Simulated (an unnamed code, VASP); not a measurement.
One calculation of MgO, two programs

File INCAR:

```
PREC = Accurate
ENCUT = 840
EDIFF = 1E-6
ISMEAR = 1
SIGMA = 0.15
LREAL = F
LASPH = T
NELM = 120
ALGO = Normal
ISIF = 2
LWAVE = F
LCHARG = T
GGA = PE
LELF = T
LVHAR = T
NBANDS = 15
GGA_COMPAT = F
```

KPOINTS

```
regular mesh
0
Gamma
  8 8 8
```

File POSCAR:

```
MgO
1.0
    0.0000000000      2.1015000000      2.1015000000
    2.1015000000      0.0000000000      2.1015000000
    2.1015000000      2.1015000000      0.0000000000
Mg O
1 1
Direct
    0.0000000000      0.0000000000      0.0000000000
    0.5000000000      0.5000000000      0.5000000000
```

Input for the unnamed code:

```yaml
crystal:
  lattice:
    - [0.0, 2.1015, 2.1015]
    - [2.1015, 0.0, 2.1015]
    - [2.1015, 2.1015, 0.0]
  atoms:
    - { symbol: Mg, position: [0.0, 0.0, 0.0] }
    - { symbol: O, position: [0.5, 0.5, 0.5] }
hamiltonian:
  xc: pbe
  pseudopotentials: { kind: paw }
basis:
  ecutwfc: 420
kpoints:
  mp_grid: { grid: [8, 8, 8] }
scf:
  occupations: { method: methfessel_paxton, width: 0.15 }
  lower_state_search: "off"
  max_iter: 60
output:
  forces: true
  stress: true
```

Alike in both runs: task single point; functional PBE; k mesh 8 × 8 × 8; occupations methfessel-paxton of order 1, width 0.15 eV; no spin polarisation.

|  | VASP | unnamed code |
| --- | --- | --- |
| version | VASP 6.6.1 | unnamed code |
| potentials or method | VASP PAW PBE potentials, release 64 (Mg_sv, O) | PAW, plane waves, scalar-relativistic |
| plane-wave cutoff (eV) | 840 | 420 |
| valence electrons in the cell | 16 | 16 |

The unnamed code gave:

- pressure (GPa): 5.8

Task: What did VASP give for the same quantities?

Result: Pressure (GPa): 5.9.

Time and hardware:

|  | unnamed code | VASP |
| --- | --- | --- |
| wall time | 0.43 s | not given |
| run on | 2 threads | 1 core |
| processor | Arm Neoverse V1 | AMD EPYC 7R13 (Zen 3) |
| launch command | `dft run input.yaml --threads 2 --pin off --max-ram 5120MiB --backend cpu --events-out ev --progress --plain --runs-dir out` | `mpirun -np 1 vasp_std > vasp.out` |

Each run was timed once on a shared host, so it is rough. A run may also have computed things that aren't shown. The unnamed code was a development build. These times show the scale of the cost.
